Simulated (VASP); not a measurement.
# PN in VASP: notebook

PN is run at these levels: PBE+D3(BJ); tasks: single point, relaxation of cell and atoms.

Program: VASP 6.6.1. These are calculated values, not measurements. Logs are shortened: lines on timing, memory, paths and dates and some standing lists are left out, and cuts for length are marked.

## Step 1: The cell of the first run

The structure is tetragonal, space group P4/mmm (No. 123). Conventional cell: a = 2.616 Å, b = 2.616 Å, c = 2.718 Å, α = 90.00°, β = 90.00°, γ = 90.00°. Within 3.0 Å of P (site symmetry 4/mmm) lie 8 N at 2.30 Å and 6 P at 2.62 to 2.72 Å. N (site symmetry 4/mmm) has 8 P at 2.30 Å and 6 N at 2.62 to 2.72 Å within 3.0 Å.

The cell was generated, and may not be a known phase.

## Step 2: Single point, PBE+D3(BJ)

The input, INCAR:

```
ALGO = Normal
EDIFF = 1E-6
ENCUT = 600
GGA = PE
GGA_COMPAT = False
ISIF = 2
ISMEAR = 0
IVDW = 12
LASPH = True
LCHARG = False
LREAL = False
LWAVE = False
NBANDS = 12
NELM = 120
PREC = Accurate
SIGMA = 0.1
```

The input, KPOINTS:

```
k-points
0
Gamma
  6 6 4
```

The input, POSCAR:

```
PN
1.0
    2.6164674996      0.0000000000      0.0000000000
    0.0000000000      2.6164674996      0.0000000000
    0.0000000000      0.0000000000      2.7179049635
P N
1 1
Direct
    0.0000000000      0.0000000000      0.0000000000
    0.5000000000      0.5000000000      0.5000000000
```

Potentials or basis: VASP PAW PBE potentials, release 64 (P, N).

The run is started by

```sh
> cat potpaw_PBE.64/P/POTCAR potpaw_PBE.64/N/POTCAR > POTCAR
> mpirun -np 1 vasp_std > vasp.out
```

OUTCAR:

```text
EDIFF = 1E-6
   ENCUT = 600
   GGA = PE
   ISIF = 2
   ISMEAR = 0
   IVDW = 12
   LASPH = True
   LREAL = False
   NELM = 120
   PREC = Accurate
 IVDW          = 12

 ion  position               nearest neighbor table
   1  0.000  0.000  0.000-   2 2.30   2 2.30   2 2.30   2 2.30   2 2.30   2 2.30   2 2.30   2 2.30

   2  0.500  0.500  0.500-   1 2.30   1 2.30   1 2.30   1 2.30   1 2.30   1 2.30   1 2.30   1 2.30

  LATTYP: Found a simple tetragonal cell.
 ALAT       =     2.6164674996
 C/A-ratio  =     1.0387688607

  Lattice vectors:

 A1 = (   2.6164674996,   0.0000000000,   0.0000000000)
 A2 = (   0.0000000000,   2.6164674996,   0.0000000000)
 A3 = (   0.0000000000,   0.0000000000,   2.7179049635)

Analysis of symmetry for initial positions (statically):
=====================================================================
 Subroutine PRICEL returns:
 Original cell was already a primitive cell.

 Routine SETGRP: Setting up the symmetry group for a
 simple tetragonal supercell.

 Subroutine GETGRP returns: Found 16 space group operations
 (whereof 16 operations were pure point group operations)
 out of a pool of 16 trial point group operations.

The static configuration has the point symmetry D_4h.

Analysis of symmetry for dynamics (positions and initial velocities):
=====================================================================
 Subroutine PRICEL returns:
 Original cell was already a primitive cell.

 Routine SETGRP: Setting up the symmetry group for a
 simple tetragonal supercell.

 Subroutine GETGRP returns: Found 16 space group operations
 (whereof 16 operations were pure point group operations)
 out of a pool of 16 trial point group operations.

The dynamic configuration has the point symmetry D_4h.

 Subroutine INISYM returns: Found 16 space group operations
 (whereof 16 operations are pure point group operations),
 and found     1 'primitive' translations

----------------------------------------------------------------------------------------

                                     Primitive cell

  volume of cell :      18.6065

  direct lattice vectors                    reciprocal lattice vectors
     2.616467500  0.000000000  0.000000000     0.382194696  0.000000000  0.000000000
     0.000000000  2.616467500  0.000000000     0.000000000  0.382194696  0.000000000
     0.000000000  0.000000000  2.717904964     0.000000000  0.000000000  0.367930451

  length of vectors
     2.616467500  2.616467500  2.717904964     0.382194696  0.382194696  0.367930451

  position of ions in fractional coordinates (direct lattice)
     0.000000000  0.000000000  0.000000000
[... 91 lines left out ...]
   EMIN   =  10.00;   EMAX   =-10.00  energy-range for DOS
   EFERMI =   0.00;   METHOD = LEGACY
   ISMEAR =     0;   SIGMA  =   0.10  broadening in eV -4-tet -1-fermi 0-gaus
   EFERMI_NEDOS =   21; number of points for ismear=-14 and -15
   IALGO  =     38    algorithm
   IMIX   =      4    mixing-type and parameters
     AMIX     =   0.40;   BMIX     =  1.00
     AMIX_MAG =   1.60;   BMIX_MAG =  1.00
  volume/ion in A,a.u.               =       9.30        62.78
  Fermi-wavevector in a.u.,A,eV,Ry     =   1.331026  2.515274 24.104489  1.771630
  Thomas-Fermi vector in A             =   2.460068
   LORBIT       =      0    0 simple, 1 ext, 2 COOP (PROOUT), +10 PAW based schemes
   GGA     = PE    functional components
   LHFCALC =     F    Hartree Fock is set to
   AEXX    =    0.0000 exact exchange contribution
   IVDW    =    12    specifies the selected vdW correction
   LEPSILON=     F    determine dielectric tensor
   LRPA    =     F    only Hartree local field effects (RPA)
 non-spin polarized calculation
 Gauss-broadening in eV      SIGMA  =   0.10
  energy-cutoff  :      600.00
  volume of cell :       18.61
 maximum number of plane-waves:       640
 NGX is ok and might be reduce to    24

 number of electron      10.0000001 magnetization

 Free energy of the ion-electron system (eV)
  ---------------------------------------------------
  ext. energy  EPLUGINS =         0.00000000
  ---------------------------------------------------
  free energy    TOTEN  =       -10.05648962 eV

  energy without entropy =      -10.05622503  energy(sigma->0) =      -10.05635732

 E-fermi :  10.6237     XC(G=0): -12.6418

 val. band max:       10.4677728640   @ k =   0.3333   0.0000   0.5000
 cond. band min:      10.7597769387   @ k =   0.5000   0.0000   0.5000
 fundamental gap:      0.2920040747
 Fermi energy:        10.6236517149

 k-point     1 :       0.0000    0.0000    0.0000
  band No.  band energies     occupation
      1      -9.1179      2.00000
      2       4.9346      2.00000
      3       7.0096      2.00000
      4       7.9371      2.00000
      5       7.9371      2.00000
      6      15.5627      0.00000
      7      15.9300      0.00000
      8      18.0635      0.00000
      9      18.4264      0.00000
     10      18.4264      0.00000
     11      29.5055      0.00000
     12      29.5055      0.00000
[... 331 lines left out ...]
 k-point    24 :       0.5000    0.0000    0.5000
  band No.  band energies     occupation
      1      -3.3394      2.00000
      2       1.2976      2.00000
      3       1.5713      2.00000
      4       1.7409      2.00000
      5      10.7598      0.05422
      6      15.5909      0.00000
      7      15.9905      0.00000
      8      17.1907      0.00000
      9      21.4051      0.00000
     10      23.6163      0.00000
     11      23.9170      0.00000
     12      23.9985      0.00000

 [... further k-points ...]

------------------------ aborting loop because EDIFF is reached ----------------------------------------

 Edisp (eV)   -0.70924

 E8    (eV) :    -0.2420

  FORCE on cell =-STRESS in cart. coord.  units (eV):
  Direction    XX          YY          ZZ          XY          YZ          ZX
  --------------------------------------------------------------------------------------
  -------------------------------------------------------------------------------------
  Total      -0.04351    -0.04351    -0.04849     0.00000     0.00000     0.00000
  in kB      -3.74663    -3.74663    -4.17558     0.00000     0.00000     0.00000
  external pressure =       -3.89 kB  Pullay stress =        0.00 kB

 VOLUME and BASIS-vectors are now :
 -----------------------------------------------------------------------------
  energy-cutoff  :      600.00
  volume of cell :       18.61
      direct lattice vectors                 reciprocal lattice vectors
     2.616467500  0.000000000  0.000000000     0.382194696  0.000000000  0.000000000
     0.000000000  2.616467500  0.000000000     0.000000000  0.382194696  0.000000000
     0.000000000  0.000000000  2.717904964     0.000000000  0.000000000  0.367930451

 POSITION                                       TOTAL-FORCE (eV/Angst)
 -----------------------------------------------------------------------------------
      0.00000      0.00000      0.00000         0.000000      0.000000      0.000000
      1.30823      1.30823      1.35895         0.000000      0.000000      0.000000
 -----------------------------------------------------------------------------------
    total drift:                                0.000000      0.000000     -0.000000

  FREE ENERGIE OF THE ION-ELECTRON SYSTEM (eV)
  ---------------------------------------------------
  free  energy   TOTEN  =       -10.7657248397 eV

  energy  without entropy=      -10.7654602500  energy(sigma->0) =      -10.76559254
```

OSZICAR:

```text
N       E                     dE             d eps       ncg     rms          rms(c)
DAV:   1     0.209643046136E+02    0.20964E+02   -0.55854E+03   720   0.843E+02
DAV:   2    -0.988388246532E+01   -0.30848E+02   -0.29331E+02   976   0.165E+02
DAV:   3    -0.108987930484E+02   -0.10149E+01   -0.10114E+01   876   0.253E+01
DAV:   4    -0.109014193658E+02   -0.26263E-02   -0.26261E-02   800   0.157E+00
DAV:   5    -0.109014266754E+02   -0.73096E-05   -0.73091E-05   864   0.799E-02    0.776E+00
DAV:   6    -0.101404626914E+02    0.76096E+00   -0.83979E+00   836   0.136E+01    0.384E+00
DAV:   7    -0.100582074854E+02    0.82255E-01   -0.60755E-01   808   0.471E+00    0.279E+00
DAV:   8    -0.100584596204E+02   -0.25214E-03   -0.48272E-02   812   0.177E+00    0.591E-01
DAV:   9    -0.100564788130E+02    0.19808E-02   -0.63941E-03   824   0.519E-01    0.163E-01
DAV:  10    -0.100565098250E+02   -0.31012E-04   -0.51141E-04   868   0.161E-01    0.728E-02
DAV:  11    -0.100564897552E+02    0.20070E-04   -0.91501E-05   848   0.528E-02    0.110E-02
DAV:  12    -0.100564896196E+02    0.13562E-06   -0.35241E-06   712   0.148E-02
   1 F= -.10765725E+02 E0= -.10765593E+02  d E =-.264590E-03
```

stdout:

```text
POSCAR found type information on POSCAR P N
 POSCAR found :  2 types and       2 ions
 scaLAPACK will be used
 LDA part: xc-table for (Slater+PW92), standard interpolation
 POSCAR, INCAR and KPOINTS ok, starting setup
 FFT: planning ... GRIDC
 FFT: planning ... GRID_SOFT
 FFT: planning ... GRID
 WAVECAR not read
 entering main loop
```

Run time: 4.5 s. Hardware: 1 thread of Intel Xeon 8259CL, shared host; peak memory 0.15 GiB.

What came out:

| Quantity | Value |
| --- | --- |
| Free energy | -10.7657 eV |
| Pressure | -0.4 GPa |
| Band gap on the k mesh | zero (bands 5 and 6 overlap by 4.67 eV) |
| Dispersion energy per atom | -0.355 eV |

Levels at points of the mesh, in eV from the Fermi level:
```csv
k point,band 1,band 2,band 3,band 4,band 5,band 6,band 7,band 8,band 9,band 10
"(0.00, 0.00, 0.00)",-19.74,-5.69,-3.61,-2.69,-2.69,4.94,5.31,7.44,7.80,7.80
"(0.50, 0.00, 0.00)",-16.13,-13.71,-1.42,-0.77,-0.52,1.69,3.49,4.70,8.04,14.12
"(0.50, 0.50, 0.00)",-13.71,-8.78,-8.78,-8.70,-0.25,4.55,4.55,5.80,9.70,12.13
"(0.00, 0.00, 0.50)",-16.37,-14.18,-0.91,-0.91,0.22,2.01,4.32,4.32,7.82,14.37
"(0.50, 0.00, 0.50)",-13.96,-9.33,-9.05,-8.88,0.14,4.97,5.37,6.57,10.78,12.99
"(0.50, 0.50, 0.50)",-12.29,-5.12,-5.12,-5.11,-5.01,-3.66,-3.66,-3.09,15.32,16.20
```

Caveat: the k points lie up to 0.58 Å⁻¹ apart, too coarse for converged energies and pressures of a metal.

## Step 3: Single point, PBE+D3(BJ)

This run uses another cell than the first one, of 9.22 Å³/atom.

The input, INCAR:

```
SYSTEM = PN
PREC = Accurate
ENCUT = 600
EDIFF = 1E-6
ISMEAR = 0
SIGMA = 0.1
LREAL = .False.
LASPH = .True.
NELM = 120
ALGO = Normal
ISIF = 2
LWAVE = .False.
LCHARG = .False.
GGA = PE
IVDW = 12
NBANDS = 12
GGA_COMPAT = .False.
```

The input, KPOINTS:

```
Automatic mesh
0
Gamma
  6 6 6
  0 0 0
```

The input, POSCAR:

```
PN
1.0
    2.6412285172      0.0000000000      0.0000000000
    0.0000000000      2.6412285172      0.0000000000
    0.0000000000      0.0000000000      2.6419228349
P N
1 1
Direct
    0.0000000000      0.0000000000      0.0000000000
    0.5000000000      0.5000000000      0.5000000000
```

Potentials or basis: VASP PAW PBE potentials, release 64 (P, N).

The run is started by

```sh
> cat potpaw_PBE.64/P/POTCAR potpaw_PBE.64/N/POTCAR > POTCAR
> mpirun -np 1 vasp_std > vasp.out
```

It took 5.1 s on 1 thread of Intel Xeon 8259CL, shared host; peak memory 0.15 GiB.

Results (log left out):

- Free energy: -10.6938 eV
- Pressure: -0.5 GPa
- Band gap on the k mesh: zero (bands 5 and 6 overlap by 4.57 eV)
- Dispersion energy per atom: -0.358 eV

Levels at points of the mesh, in eV from the Fermi level:
| k point | band 3 | band 4 | band 5 | band 6 | band 7 | band 8 |
| --- | --- | --- | --- | --- | --- | --- |
| (0.00, 0.00, 0.00) | -3.21 | -3.20 | -3.20 | 4.87 | 4.87 | 7.59 |
| (0.50, 0.00, 0.00) | -1.22 | -1.22 | -0.38 | 1.73 | 4.01 | 4.02 |
| (0.50, 0.50, 0.00) | -9.17 | -9.17 | -0.17 | 4.86 | 4.86 | 6.18 |
| (0.00, 0.00, 0.50) | -1.22 | -1.22 | -0.38 | 1.73 | 4.01 | 4.01 |
| (0.50, 0.00, 0.50) | -9.17 | -9.17 | -0.17 | 4.86 | 4.86 | 6.18 |
| (0.50, 0.50, 0.50) | -5.32 | -5.32 | -5.26 | -3.70 | -3.70 | -3.70 |

Caveat: the k points lie up to 0.40 Å⁻¹ apart, too coarse for converged energies and pressures of a metal.

(Part 1 of 2 ends here.)

The gap in the log of VASP goes by the Fermi energy; the results here count the filled bands.